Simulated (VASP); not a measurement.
# GaN (P6_3mc) in VASP: notebook, part 3 of 3

VASP 6.6.1. The steps go on from the part before.

### 5 Single point, r2SCAN

This run uses another cell than the first one, of 10.10 Å³/atom.

Input file POSCAR:

```
GaN
1.0
    3.0596226550      0.0000000000      0.0000000000
   -1.5298113275      2.6497109452      0.0000000000
    0.0000000000      0.0000000000      4.9845036372
Ga N
2 2
Direct
    0.6666666667      0.3333333333      0.4992820252
    0.3333333333      0.6666666667      0.9992820252
    0.6666666667      0.3333333333      0.8757179748
    0.3333333333      0.6666666667      0.3757179748
```

Input file INCAR.step1:

```
PREC     = Accurate       # precision mode
ENCUT    = 520            # plane-wave cutoff, eV
ISMEAR   = 0              # smearing method
SIGMA    = 0.02           # smearing width, eV
LREAL    = False          # projectors in reciprocal space
LASPH    = True           # aspherical terms in the spheres
NELM     = 60             # most SCF steps
NBANDS   = 26             # bands
GGA      = PE             # functional
ALGO     = Normal         # electronic algorithm
EDIFF    = 1E-4           # SCF threshold, eV
LWAVE    = True           # write WAVECAR
LCHARG   = False          # write CHGCAR
```

Input file INCAR.step2:

```
PREC     = Accurate       # precision mode
ENCUT    = 520            # plane-wave cutoff, eV
EDIFF    = 1E-6           # SCF threshold, eV
ISMEAR   = 0              # smearing method
SIGMA    = 0.02           # smearing width, eV
LREAL    = False          # projectors in reciprocal space
LASPH    = True           # aspherical terms in the spheres
NELM     = 60             # most SCF steps
ALGO     = Normal         # electronic algorithm
ISIF     = 2              # what is computed and relaxed
LWAVE    = False          # write WAVECAR
LCHARG   = False          # write CHGCAR
METAGGA  = R2SCAN         # meta-GGA
LMIXTAU  = True         
NBANDS   = 26             # bands
ISTART   = 1
```

Input file KPOINTS:

```
Automatic mesh
0
Gamma
  12 12 6
```

Started as:

```console
$ cat potpaw_PBE.64/Ga_d/POTCAR potpaw_PBE.64/N/POTCAR > POTCAR
$ cp INCAR.step1 INCAR
$ mpirun -np 1 vasp_std > vasp.out
$ cp INCAR.step2 INCAR
$ mpirun -np 1 vasp_std > vasp.out
```

Run time: 1.7 min. Hardware: 1 thread of Intel Xeon 6975P-C (Granite Rapids), shared host; peak memory 0.21 GiB.

The run converged. Its results:

```
Free energy            : -43.3461 eV
Pressure               : 31.6 GPa
Largest force          : 0.009 eV/Å
Band gap on the k mesh : 3.16 eV
```

Forces in eV/Å, atoms in the order of the input:
```
Ga   0.000  0.000  0.009
Ga   0.000  0.000  0.009
N    0.000  0.000 -0.009
N    0.000  0.000 -0.009
```

Levels at points of the mesh, in eV from the valence-band top:
```
           k point  band 16  band 17  band 18  band 19  band 20  band 21
(0.00, 0.00, 0.00)    -0.06     0.00     0.00     3.16     5.64    10.68
(0.50, 0.00, 0.00)    -3.30    -2.62    -1.19     5.93     6.60     7.13
(0.00, 0.00, 0.50)    -0.63    -0.63    -0.63     5.57     5.57     9.85
(0.50, 0.00, 0.50)    -2.33    -2.23    -2.23     5.26     5.26     9.18
```

Caveat: the cell stands under pressure; the PAW data sets were made with another functional, which shifts forces and pressure a little.

### 6 Single point, r2SCAN

This run uses another cell than the first one, of 10.64 Å³/atom.

Input file POSCAR:

```
GaN
1.0
    3.1136294748      0.0000000000      0.0000000000
   -1.5568147374      2.6964822232      0.0000000000
    0.0000000000      0.0000000000      5.0710171434
Ga N
2 2
Direct
    0.6666666667      0.3333333333      0.4991944640
    0.3333333333      0.6666666667      0.9991944640
    0.6666666667      0.3333333333      0.8758055360
    0.3333333333      0.6666666667      0.3758055360
```

Input file INCAR.step1:

```
SYSTEM = GaN
ALGO     = Normal         ! electronic algorithm
EDIFF    = 1E-4           ! SCF threshold, eV
ENCUT    = 520            ! plane-wave cutoff, eV
GGA      = PE             ! functional
ISMEAR   = 0              ! smearing method
LASPH    = .TRUE.         ! aspherical terms in the spheres
LCHARG   = .FALSE.        ! write CHGCAR
LREAL    = .FALSE.        ! projectors in reciprocal space
LWAVE    = .TRUE.         ! write WAVECAR
NBANDS   = 26             ! bands
NELM     = 100            ! most SCF steps
PREC     = Accurate       ! precision mode
SIGMA    = 0.02           ! smearing width, eV
```

Input file INCAR.step2:

```
SYSTEM = GaN
ALGO     = Normal         ! electronic algorithm
EDIFF    = 1E-6           ! SCF threshold, eV
ENCUT    = 520            ! plane-wave cutoff, eV
ISIF     = 2              ! what is computed and relaxed
ISMEAR   = 0              ! smearing method
ISTART   = 1            
LASPH    = .TRUE.         ! aspherical terms in the spheres
LCHARG   = .TRUE.         ! write CHGCAR
LELF     = .TRUE.         ! ELF
LMIXTAU  = .TRUE.       
LREAL    = .FALSE.        ! projectors in reciprocal space
LVHAR    = .TRUE.       
LWAVE    = .FALSE.        ! write WAVECAR
METAGGA  = R2SCAN         ! meta-GGA
NBANDS   = 26             ! bands
NELM     = 100            ! most SCF steps
PREC     = Accurate       ! precision mode
SIGMA    = 0.02           ! smearing width, eV
```

Input file KPOINTS:

```
k-points
0
G
  12 12 6
  0 0 0
```

Potentials or basis: VASP PAW PBE potentials, release 64 (Ga_d, N).

Started as:

```console
$ cat potpaw_PBE.64/Ga_d/POTCAR potpaw_PBE.64/N/POTCAR > POTCAR
$ cp INCAR.step1 INCAR
$ mpirun -np 1 vasp_std > vasp.out
$ cp INCAR.step2 INCAR
$ mpirun -np 1 vasp_std > vasp.out
```

Wall time 100 s (1 thread of Intel Xeon 6975P-C (Granite Rapids), shared host); peak memory 0.21 GiB.

Results (log left out):

| Quantity | Value |
| --- | --- |
| Free energy | -43.6679 eV |
| Pressure | 16.3 GPa |
| Largest force | 0.006 eV/Å |
| Band gap on the k mesh | 2.80 eV |

Forces on the atoms (eV/Å):
```
Ga   0.000  0.000  0.006
Ga   0.000  0.000  0.006
N    0.000  0.000 -0.006
N    0.000  0.000 -0.006
```

Stress tensor (GPa, compression positive):
```
16.37  0.00  0.00
 0.00 16.37  0.00
 0.00  0.00 16.23
```

Levels at points of the mesh, in eV from the valence-band top:
```csv
k point,band 14,band 15,band 16,band 17,band 18,band 19,band 20,band 21,band 22,band 23
"(0.00, 0.00, 0.00)",-1.16,-1.16,-0.05,0.00,0.00,2.80,5.27,10.37,10.99,10.99
"(0.50, 0.00, 0.00)",-5.65,-4.62,-3.08,-2.44,-1.12,5.78,6.45,6.82,9.94,11.41
"(0.00, 0.00, 0.50)",-4.06,-0.59,-0.59,-0.59,-0.59,5.21,5.21,9.55,9.55,11.51
"(0.50, 0.00, 0.50)",-7.10,-2.18,-2.18,-2.10,-2.10,5.11,5.11,8.85,8.85,11.22
```

Caveat: the cell stands under pressure; the PAW data sets were made with another functional, which shifts forces and pressure a little.

### 7 The runs side by side

| cell | gap on the mesh (eV) | pressure (GPa) | largest force (eV/Å) |
| --- | --- | --- | --- |
| a = 3.374, b = 3.374, c = 4.997 Å, angles 90.0, 90.0, 120.0°, 4 atoms, atomic positions A | 1.63 | -11.5 | 0.35 |
| a = 3.374, b = 3.374, c = 5.038 Å, angles 90.0, 90.0, 120.0°, 4 atoms, atomic positions B | 1.54 | -13.3 | 0.02 |
| a = 2.977, b = 2.977, c = 4.856 Å, angles 90.0, 90.0, 120.0°, 4 atoms, atomic positions C | 3.70 | 62.0 | - |
| a = 3.060, b = 3.060, c = 4.985 Å, angles 90.0, 90.0, 120.0°, 4 atoms, atomic positions D | 3.16 | 31.6 | 0.01 |
| a = 3.114, b = 3.114, c = 5.071 Å, angles 90.0, 90.0, 120.0°, 4 atoms, atomic positions E | 2.80 | 16.3 | 0.01 |

Alike in all rows: task single point; level r2SCAN; potentials or basis VASP PAW PBE potentials, release 64 (Ga_d, N); no spin polarisation; k mesh 12 × 12 × 6; cutoff (eV) 520; smearing gaussian 0.02 eV.

Caveats: the PAW data sets were made with another functional, which shifts forces and pressure a little; the cell stands under pressure (at least some runs); the stress differs along the axes, from -20 to 6 GPa (at least some runs); the stress differs along the axes, from -20 to 1 GPa (at least some runs).

Total energies depend on the potentials used, so only differences within one code and one set of settings carry meaning.
